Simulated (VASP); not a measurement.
# ThBr3: single point with PBEsol

Crystal: ThBr3.

```xyz
4
Lattice="0.0000 3.6296 3.6296 3.6296 0.0000 3.6296 3.6296 3.6296 0.0000" Properties=species:S:1:pos:R:3 pbc="T T T"
Th    0.0000    0.0000    0.0000
Br    3.6296    3.6296    3.6296
Br    1.8148    1.8148    1.8148
Br    5.4444    5.4444    5.4444
```

```
Program             : VASP 6.6.1
Task                : single point
Functional          : PBEsol
Potentials or basis : VASP PAW PBE potentials, release 64 (Th, Br)
Cutoff              : 520 eV
k mesh              : 8 × 8 × 8
Occupations         : gaussian, width 0.05 eV
Spin                : no spin polarisation
```

```json
{"Pressure": "-0.1 GPa", "Band gap on the k mesh": "zero (an odd number of electrons rules out a gap without spin polarisation)"}
```

Levels at points of the mesh, in eV from the Fermi level:
```csv
k point,band 13,band 14,band 15,band 16,band 17,band 18,band 19,band 20,band 21,band 22
"(0.00, 0.00, 0.00)",-6.08,-3.20,-3.20,-3.20,-1.11,-1.11,0.58,0.58,0.58,0.75
"(0.50, 0.00, 0.00)",-5.32,-3.75,-3.75,-3.04,0.33,0.33,0.37,0.59,0.73,0.73
"(0.50, 0.50, 0.00)",-4.53,-4.47,-2.94,-2.94,-0.23,-0.03,0.21,0.43,0.59,0.59
```

It took 73 s on 1 thread of Intel(R) Xeon(R) 6975P-C (Granite Rapids), with other jobs on the host, peak memory 0.28 GiB.

Caveat: the PAW data sets were made with another functional, which shifts forces and pressure a little; spin-orbit coupling is left out, which moves the levels of the heavy elements; an odd number of electrons without spin polarisation forces a metal; a magnetic or distorted state may lie lower.
